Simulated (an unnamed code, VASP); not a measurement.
## Ge in VASP and in the unnamed code

```
Ge
1.0
     4.01168    0.00000    0.00000
    -2.00584    3.47422    0.00000
     0.00000    0.00000   21.36990
Ge
6
Direct
  0.00000 0.00000 0.32612
  0.66667 0.33333 0.36177
  0.66667 0.33333 0.48138
  0.33333 0.66667 0.51862
  0.33333 0.66667 0.63823
  0.00000 0.00000 0.67388
```

Alike in both runs: functional r2SCAN; k mesh 9 × 9 × 1; occupations gaussian, width 0.03 eV; no spin polarisation.

The unnamed code relaxed the structure, and its values are those at the end. VASP's run is a single point on that final structure, the one shown.

|  | VASP | unnamed code |
| --- | --- | --- |
| version | VASP 6.6.1 | unnamed code |
| potentials or method | VASP PAW PBE potentials, release 64 (Ge_d) | scalar-relativistic, plane waves, PAW |
| plane-wave cutoff (eV) | 450 | 500 |
| valence electrons in the cell | 84 | 84 |

VASP gave:

```
gap on the k mesh at the Fermi level (eV) : 0.03
least direct gap on the mesh (eV)         : 0.20
rms of the force components (eV/Å)        : 0.012
```

Q: What did the unnamed code give for the same quantities?

A: gap on the k mesh at the Fermi level (eV): 0.04; least direct gap on the mesh (eV): 0.19; rms of the force components (eV/Å): 0.001.

VASP's potentials were made for PBE, not for r2SCAN. The unnamed code's warnings: structure snapped to symmetry, xc potential rough in thin density.

Cost of the runs:

- unnamed code: 60 s of wall time on 2 threads of an Intel Xeon 6975P-C (Granite Rapids), started by `dft run input.yaml --threads 2 --pin off --max-ram 5120MiB --backend cpu --events-out ev --progress --plain --runs-dir out`.

Each run was timed once on a host shared with other jobs, which can slow it. The unnamed code's time covers its whole relaxation, of 5 steps. The unnamed code was a development build.
